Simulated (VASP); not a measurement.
A run of VASP 6.6.1 is set up as follows.

File INCAR:

```
PREC     = Accurate       # precision mode
ENCUT    = 600            # plane-wave cutoff, eV
EDIFF    = 1E-6           # SCF threshold, eV
ISMEAR   = 0              # smearing method
SIGMA    = 0.02           # smearing width, eV
LREAL    = F              # projectors in reciprocal space
LASPH    = T              # aspherical terms in the spheres
NELM     = 120            # most SCF steps
ALGO     = Normal         # electronic algorithm
ISIF     = 2              # what is computed and relaxed
LWAVE    = F              # write WAVECAR
LCHARG   = T              # write CHGCAR
GGA      = CA             # functional
LELF     = T              # ELF
LVHAR    = T            
NBANDS   = 18             # bands
GGA_COMPAT= F
```

Contents of KPOINTS:

```
Automatic mesh
0
Gamma
  8 8 8
```

POSCAR

```
HfO2
1.0
    0.0000000000      2.5008846591      2.5008846591
    2.5008846591      0.0000000000      2.5008846591
    2.5008846591      2.5008846591      0.0000000000
Hf O
1 2
Direct
    0.0000000000      0.0000000000      0.0000000000
    0.2500000000      0.2500000000      0.2500000000
    0.7500000000      0.7500000000      0.7500000000
```

Potentials or basis: VASP PAW LDA potentials, release 64 (Hf_pv, O).

Run with:

```console
$ cat potpaw_LDA.64/Hf_pv/POTCAR potpaw_LDA.64/O/POTCAR > POTCAR
$ mpirun -np 1 vasp_std > vasp.out
```

(1) Estimate the pressure.

(2) Estimate the band gap on the k mesh.

Answers

(1) -3.6 GPa.

(2) 3.70 eV.

Caveat: the cell stands under tension; spin-orbit coupling is left out, which moves the levels of the heavy elements.

Time and hardware: the LDA single point behind this (3 atoms in its input) took 8.3 s of wall time on one MPI rank of Intel Xeon 8481C. The host was shared with other jobs, which can slow a run.
